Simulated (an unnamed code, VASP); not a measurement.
ZnIr: VASP beside the unnamed code

```
Zn Ir
1.0
     2.77718    0.00000    0.00000
    -1.38859    2.40511    0.00000
     0.00000    0.00000    4.16386
Zn Ir
1 1
Direct
  0.66667 0.33333 0.50000
  0.00000 0.00000 0.00000
```

Alike in both runs: task single point; functional LDA; k mesh 14 × 14 × 8; occupations fermi-dirac, width 0.03 eV; collinear spin.

```csv
,VASP,unnamed code
version,VASP 6.6.1,unnamed code
potentials or method,"VASP PAW LDA potentials, release 64 (Zn, Ir_sv_GW)","PAW with the unnamed code's default frozen-core files, scalar-relativistic"
plane-wave cutoff (eV),560,420
valence electrons in the cell,29,29
```

```csv
,VASP,unnamed code,unnamed code less VASP
pressure (GPa),-9.0,-9.3,-0.31
"traceless stress, the component that is largest in VASP (GPa)",0.48,0.31,-0.173
net moment per atom (μB),0.00,0.00,0.000
```

LDA's correlation is that of Perdew and Zunger in VASP and of Perdew and Wang (1992) in the unnamed code. The unnamed code's warnings: seeded moment not kept.

Neither program's run includes spin-orbit coupling.

How long it took:

|  | VASP | unnamed code |
| --- | --- | --- |
| wall time | not given | 17 s |
| run on | 1 core | 1 thread |
| processor | Intel Xeon 6975P-C (Granite Rapids) | Intel Xeon Platinum 8259CL (Skylake/Cascade Lake) |
| launch command | `mpirun -np 1 vasp_std > vasp.out` | `dft run input.yaml --threads 1 --pin off --max-ram 3072MiB --backend cpu --events-out ev --progress --plain --runs-dir out` |

Each time is that of a single run on a host shared with other jobs, which can slow it. A time includes anything else that the run computed. The unnamed code was a development build. These times show the scale of the cost.
